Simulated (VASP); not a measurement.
Here is a VASP 6.6.1 calculation.

The input INCAR:

```
PREC = Accurate ; ENCUT = 400
EDIFF = 1E-6 ; ISMEAR = 1
SIGMA = 0.1 ; LREAL = F
LASPH = T ; NELM = 120
ALGO = Normal ; ISIF = 2
LWAVE = F ; LCHARG = T
GGA = PE ; LELF = T
LVHAR = T ; NBANDS = 40
GGA_COMPAT = F
```

Contents of KPOINTS:

```
regular mesh
0
Gamma
  3 3 3
```

File POSCAR:

```
Al16Si
1.0
   -4.0389296000      4.0389296000      4.0389296000
    4.0389296000     -4.0389296000      4.0389296000
    4.0389296000      4.0389296000     -4.0389296000
Al Si
16 1
Direct
    0.0139532764      0.0131624651      0.0133212542
    0.0015796764      0.2542883433      0.7693630768
   -0.0111040993      0.5001176578      0.5003833939
    0.0002356576      0.7533082401      0.2685068398
    0.2322251042     -0.0148160267      0.7323112110
    0.1706580211      0.2079305331      0.5005388908
    0.2462211217      0.5277412281      0.2452706519
    0.2693400000      0.7537133907     -0.0003409844
    0.5010122742      0.0317129271      0.5004122279
    0.5015389717      0.2088734320      0.1705532989
    0.5009539470      0.5001120980     -0.0122767054
    0.5015081532      0.7827163937      0.7556570397
    0.7327235233     -0.0148479742      0.2315084509
    0.7701040909      0.2545088329      0.0010108991
    0.8310986195      0.5390335093      0.8301553799
    0.7562292052      0.7821925700      0.5005933658
    0.5001998966      0.4339581716      0.5000896034
```

Potentials or basis: VASP PAW PBE potentials, release 64 (Al, Si).

The run is started by

```console
$ cat potpaw_PBE.64/Al/POTCAR potpaw_PBE.64/Si/POTCAR > POTCAR
$ mpirun -np 1 vasp_std > vasp.out
```

(1) Predict the band gap on the k mesh.

(2) What does it give for the largest force?

(3) What does it give for the pressure?

## Answers

(1) zero (bands 26 and 27 overlap by 1.27 eV).

(2) 0.007 eV/Å.

(3) 10.3 GPa.

Caveat: the k points lie up to 0.37 Å⁻¹ apart, too coarse for converged energies and pressures of a metal.

Cost: the PBE single point behind this (17 atoms in its input) needed 88 s of wall time on one MPI rank of Intel Xeon (Emerald Rapids). The host was shared with other jobs.
